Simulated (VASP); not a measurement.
# As (R-3m) in VASP: settings compared

As is run at these levels: revPBE+D3(BJ), revPBE+D4; tasks: relaxation of cell and atoms.

All numbers are computed with VASP 6.6.1; they aren't measurements. Logs are shortened: lines on timing, memory, paths and dates and some standing lists are left out, and cuts for length are marked.

## Step 1: The cell of the first run

The structure is trigonal, space group R-3m (No. 166). The conventional cell has a = 3.762 Å, b = 3.762 Å, c = 10.542 Å, α = 90.00°, β = 90.00°, γ = 120.00°. Within 3.3 Å of As (site symmetry 3m) lie 6 As at 2.51 to 3.14 Å.

## Step 2: Relaxation of cell and atoms, revPBE+D3(BJ)

INCAR reads:

```
SYSTEM = As
PREC     = Accurate       ! precision mode
ENCUT    = 600            ! plane-wave cutoff, eV
EDIFF    = 1E-6           ! SCF threshold, eV
ISMEAR   = -1             ! smearing method
SIGMA    = 0.05           ! smearing width, eV
LREAL    = .FALSE.        ! projectors in reciprocal space
LASPH    = .TRUE.         ! aspherical terms in the spheres
NELM     = 60             ! most SCF steps
ALGO     = Normal         ! electronic algorithm
ISIF     = 3              ! what is computed and relaxed
LWAVE    = .FALSE.        ! write WAVECAR
LCHARG   = .FALSE.        ! write CHGCAR
GGA      = RE             ! functional
IVDW     = 12             ! dispersion correction
IBRION   = 2              ! ionic algorithm
NSW      = 60             ! ionic steps
EDIFFG   = -0.01          ! ionic threshold
```

KPOINTS reads:

```
Automatic mesh
0
G
  9 9 9
  0 0 0
```

POSCAR reads:

```
As
1.0
    1.8807968987      1.0858785957      3.5140619945
   -1.8807968987      1.0858785957      3.5140619945
    0.0000000000     -2.1717571915      3.5140619945
As
2
Direct
    0.2260000000      0.2260000000      0.2260000000
    0.7740000000      0.7740000000      0.7740000000
```

Potentials or basis: VASP PAW PBE potentials, release 64 (As).

The run is started by

```bash
$ cat potpaw_PBE.64/As/POTCAR > POTCAR
$ mpirun -np 1 vasp_std > vasp.out
```

OUTCAR:

```text
SYSTEM = As
   PREC = Accurate
   ENCUT = 600
   EDIFF = 1E-6
   ISMEAR = -1
   LREAL = .FALSE.
   LASPH = .TRUE.
   NELM = 60
   ISIF = 3
   GGA = RE
   IVDW = 12
   IBRION = 2
   NSW = 60
   EDIFFG = -0.01
 IVDW          = 12

 ion  position               nearest neighbor table
   1  0.226  0.226  0.226-   2 2.51   2 2.51   2 2.51
   2  0.774  0.774  0.774-   1 2.51   1 2.51   1 2.51

  LATTYP: Found a trigonal (rhomboedric) cell.
 ALAT       =     4.1310000000
 COS(alpha) =     0.5854247172

  Lattice vectors:

 A1 = (   1.8807968987,   1.0858785957,   3.5140619945)
 A2 = (  -1.8807968987,   1.0858785957,   3.5140619945)
 A3 = (   0.0000000000,  -2.1717571915,   3.5140619945)

Analysis of symmetry for initial positions (statically):
=====================================================================
 Subroutine PRICEL returns:
 Original cell was already a primitive cell.

 Routine SETGRP: Setting up the symmetry group for a
 trigonal (rhombohedral) supercell.

 Subroutine GETGRP returns: Found 12 space group operations
 (whereof 12 operations were pure point group operations)
 out of a pool of 12 trial point group operations.

The static configuration has the point symmetry D_3d.

Analysis of symmetry for dynamics (positions and initial velocities):
=====================================================================
 Subroutine PRICEL returns:
 Original cell was already a primitive cell.

 Routine SETGRP: Setting up the symmetry group for a
 trigonal (rhombohedral) supercell.

 Subroutine GETGRP returns: Found 12 space group operations
 (whereof 12 operations were pure point group operations)
 out of a pool of 12 trial point group operations.

The dynamic configuration has the point symmetry D_3d.

 Subroutine INISYM returns: Found 12 space group operations
 (whereof 12 operations are pure point group operations),
 and found     1 'primitive' translations

----------------------------------------------------------------------------------------

                                     Primitive cell

  volume of cell :      43.0610

  direct lattice vectors                    reciprocal lattice vectors
     1.880796899  1.085878596  3.514061995     0.265844760  0.153485544  0.094856987
    -1.880796899  1.085878596  3.514061995    -0.265844760  0.153485544  0.094856987
     0.000000000 -2.171757191  3.514061995     0.000000000 -0.306971087  0.094856987

  length of vectors
     4.131000000  4.131000000  4.131000000     0.321292852  0.321292852  0.321292852

  position of ions in fractional coordinates (direct lattice)
     0.226000000  0.226000000  0.226000000
[... 79 lines left out ...]
   LREAL  =      F    real-space projection
   EDIFFG = -.1E-01   stopping-criterion for IOM
   NSW    =     60    number of steps for IOM
   IBRION =      2    ionic relax: 0-MD 1-quasi-New 2-CG
   NFREE  =      1    steps in history (QN), initial steepest desc. (CG)
   ISIF   =      3    stress and relaxation
   ISYM   =      2    0-nonsym 1-usesym 2-fastsym
   POTIM  = 0.5000    time-step for ionic-motion
   TEBEG  =    0.0;   TEEND  =   0.0 temperature during run
   PSTRESS=    0.0 pullay stress
   NELECT =      10.0000    total number of electrons
   NUPDOWN=      -1.0000    fix difference up-down
   EMIN   =  10.00;   EMAX   =-10.00  energy-range for DOS
   EFERMI =   0.00;   METHOD = LEGACY
   ISMEAR =    -1;   SIGMA  =   0.05  broadening in eV -4-tet -1-fermi 0-gaus
   EFERMI_NEDOS =   21; number of points for ismear=-14 and -15
   IALGO  =     38    algorithm
   IMIX   =      4    mixing-type and parameters
     AMIX     =   0.40;   BMIX     =  1.00
     AMIX_MAG =   1.60;   BMIX_MAG =  1.00
  volume/ion in A,a.u.               =      21.53       145.29
  Fermi-wavevector in a.u.,A,eV,Ry     =   1.006268  1.901570 13.776916  1.012575
  Thomas-Fermi vector in A             =   2.138999
   LORBIT       =      0    0 simple, 1 ext, 2 COOP (PROOUT), +10 PAW based schemes
   GGA     = RE    functional components
   LHFCALC =     F    Hartree Fock is set to
   AEXX    =    0.0000 exact exchange contribution
   IVDW    =    12    specifies the selected vdW correction
   LEPSILON=     F    determine dielectric tensor
   LRPA    =     F    only Hartree local field effects (RPA)
 conjugate gradient relaxation of ions
 non-spin polarized calculation
  energy-cutoff  :      600.00
  volume of cell :       43.06
 maximum number of plane-waves:      1461
 NGX is ok and might be reduce to    36
   NGX = 17   NGY = 17   NGZ = 17

--------------------------------------- Ionic step        1  -------------------------------------------

 number of electron      10.0000000 magnetization

 Free energy of the ion-electron system (eV)
  ---------------------------------------------------
  ext. energy  EPLUGINS =         0.00000000
  ---------------------------------------------------
  free energy    TOTEN  =        -8.67383707 eV

  energy without entropy =       -8.67235024  energy(sigma->0) =       -8.67309365

 E-fermi :   5.5695     XC(G=0):  -9.9087

 val. band max:        5.5103953617   @ k =   0.3333   0.2222   0.2222
 cond. band min:       5.5910054831   @ k =   0.4444   0.3333   0.3333
 fundamental gap:      0.0806101213
 Fermi energy:         5.5694598111

 k-point     1 :       0.0000    0.0000    0.0000
  band No.  band energies     occupation
      1      -9.5227      2.00000
      2      -0.2120      2.00000
      3       3.0601      2.00000
      4       3.4849      2.00000
      5       3.4849      2.00000
      6       7.1259      0.00000
      7       8.4386      0.00000
      8       8.4386      0.00000
      9      12.4174      0.00000
[... 389 lines left out ...]
  FREE ENERGIE OF THE ION-ELECTRON SYSTEM (eV)
  ---------------------------------------------------
  free  energy   TOTEN  =       -10.3457648048 eV

  energy  without entropy=      -10.3430197665  energy(sigma->0) =      -10.34439229

[... ionic steps 4 to 10 ...]

--------------------------------------- Ionic step       11  -------------------------------------------

 number of electron      10.0000000 magnetization

------------------------ aborting loop because EDIFF is reached ----------------------------------------
[... 75 lines left out ...]
--------------------------------------- Ionic step       13  -------------------------------------------

 number of electron      10.0000000 magnetization

 Free energy of the ion-electron system (eV)
  ---------------------------------------------------
  ext. energy  EPLUGINS =         0.00000000
  ---------------------------------------------------
  free energy    TOTEN  =        -8.60717281 eV

  energy without entropy =       -8.60557539  energy(sigma->0) =       -8.60637410

 E-fermi :   6.2620     XC(G=0): -10.2587

 val. band max:        6.2608447444   @ k =   0.4444  -0.0000  -0.0000
 cond. band min:       6.4682882796   @ k =   0.4444   0.4444   0.4444
 fundamental gap:      0.2074435351
 Fermi energy:         6.2619839759

 k-point     1 :       0.0000    0.0000    0.0000
  band No.  band energies     occupation
      1      -9.1648      2.00000
      2       0.9294      2.00000
      3       3.8248      2.00000
      4       4.0548      2.00000
      5       4.0548      2.00000
      6       8.5988      0.00000
      7       9.5181      0.00000
      8       9.5181      0.00000
      9      12.5191      0.00000
[... 309 lines left out ...]
  FREE ENERGIE OF THE ION-ELECTRON SYSTEM (eV)
  ---------------------------------------------------
  free  energy   TOTEN  =       -10.3612461270 eV

  energy  without entropy=      -10.3596487045  energy(sigma->0) =      -10.36044742

 reached required accuracy - stopping structural energy minimisation
```

Wall time 2.4 min (1 thread of Intel Xeon Platinum 8488C (Sapphire Rapids), shared host); peak memory 0.23 GiB.

Results:

| Item | Value |
| --- | --- |
| Free energy | -10.3612 eV |
| Relaxed volume | 20.14 Å³/atom |
| Relaxed cell | a = 3.937 Å, b = 3.937 Å, c = 3.937 Å, α = 57.11°, β = 57.11°, γ = 57.11° |
| Space group after relaxing (to 0.05 Å) | R-3m (No. 166) |
| Energy gained by relaxing | 25.4 meV/atom |
| Ionic steps | 13 |
| Pressure after relaxing | 0.1 GPa |
| Dispersion energy per atom | -0.877 eV |

The path:
```csv
step,energy change (eV),largest force (eV/Å),pressure (GPa),volume (Å³)
1,0.0000,0.5065,-1.03,43.06
2,-0.0241,0.2077,-0.88,42.21
3,-0.0353,0.1035,-0.61,41.12
4,-0.0456,0.0347,0.83,40.19
5,-0.0462,0.0746,1.28,39.92
6,-0.0506,0.0068,0.06,40.21
7,-0.0507,0.0017,0.20,40.17
8,-0.0507,0.0002,0.19,40.18
9,-0.0508,0.0145,0.00,40.29
10,-0.0508,0.0150,0.00,40.29
11,-0.0508,0.0164,-0.03,40.30
12,-0.0508,0.0152,-0.03,40.30
13,-0.0508,0.0011,0.06,40.27
```

Final structure:
```
As
1.0
     1.88184    1.08648    3.28281
    -1.88184    1.08648    3.28281
     0.00000   -2.17296    3.28281
As
2
Direct
  0.23225 0.23225 0.23225
  0.76775 0.76775 0.76775
```

Levels at points of the mesh, in eV from the Fermi level:
```
           k point  band 3  band 4  band 5  band 6  band 7  band 8
(0.00, 0.00, 0.00)   -2.44   -2.21   -2.21    2.34    3.26    3.26
```

Caveat: the PAW data sets were made with another functional, which shifts forces and pressure a little; pairwise dispersion overbinds metals, which lowers pressure and volume.

## Step 3: Relaxation of cell and atoms, revPBE+D4

INCAR: that of step 2 with these lines changed.

```diff
@@ -14,3 +14,3 @@
 GGA      = RE             ! functional
-IVDW     = 12             ! dispersion correction
+IVDW     = 13             ! dispersion correction
 IBRION   = 2              ! ionic algorithm
```

KPOINTS reads:

```
regular mesh
0
G
  9 9 9
  0 0 0
```

POSCAR is that of step 2.

Potentials or basis: VASP PAW PBE potentials, release 64 (As).

The run is started by

```bash
$ cat potpaw_PBE.64/As/POTCAR > POTCAR
$ mpirun -np 1 vasp_std > vasp.out
```

Wall time 2.2 min (1 thread of Intel Xeon Platinum 8488C (Sapphire Rapids), shared host); peak memory 0.23 GiB.

The run converged. Its results:

- Free energy: -10.3108 eV
- Relaxed volume: 20.28 Å³/atom
- Relaxed cell: a = 3.950 Å, b = 3.950 Å, c = 3.950 Å, α = 56.99°, β = 56.99°, γ = 56.99°
- Space group after relaxing (to 0.05 Å): R-3m (No. 166)
- Energy gained by relaxing: 22.8 meV/atom
- Ionic steps: 10
- Pressure after relaxing: 0.0 GPa
- Largest force after relaxing: 0.007 eV/Å
- Band gap on the k mesh: 0.05 eV, indirect (least direct gap 0.59 eV)
- Dispersion energy per atom: -0.846 eV

Forces in eV/Å, atoms in the order of the input:
```
As   0.000  0.000 -0.007
As   0.000  0.000  0.007
```

The path:
```tsv
step	energy change (eV)	largest force (eV/Å)	pressure (GPa)	volume (Å³)
1	0.0000	0.5132	-0.71	43.06
2	-0.0215	0.1653	-1.02	42.46
3	-0.0285	0.1155	-1.25	41.92
4	-0.0388	0.0573	1.05	40.42
5	-0.0388	0.0542	1.01	40.45
6	-0.0452	0.0122	0.49	40.32
7	-0.0452	0.0100	0.46	40.31
8	-0.0453	0.0502	-0.36	40.73
9	-0.0455	0.0219	0.01	40.54
10	-0.0456	0.0074	0.01	40.57
```

Final structure:
```xyz
2
Lattice="1.8847 1.0881 3.2969 -1.8847 1.0881 3.2969 0.0000 -2.1762 3.2969" Properties=species:S:1:pos:R:3 pbc="T T T"
As    0.0000    0.0000    2.2944
As    0.0000    0.0000    7.5963
```

Levels at points of the mesh, in eV from the valence-band top:
| k point | band 1 | band 2 | band 3 | band 4 | band 5 | band 6 | band 7 | band 8 | band 9 |
| --- | --- | --- | --- | --- | --- | --- | --- | --- | --- |
| (0.00, 0.00, 0.00) | -15.33 | -5.34 | -2.39 | -2.15 | -2.15 | 2.34 | 3.27 | 3.27 | 6.33 |

Caveat: the PAW data sets were made with another functional, which shifts forces and pressure a little. A k mesh can miss the band edges.
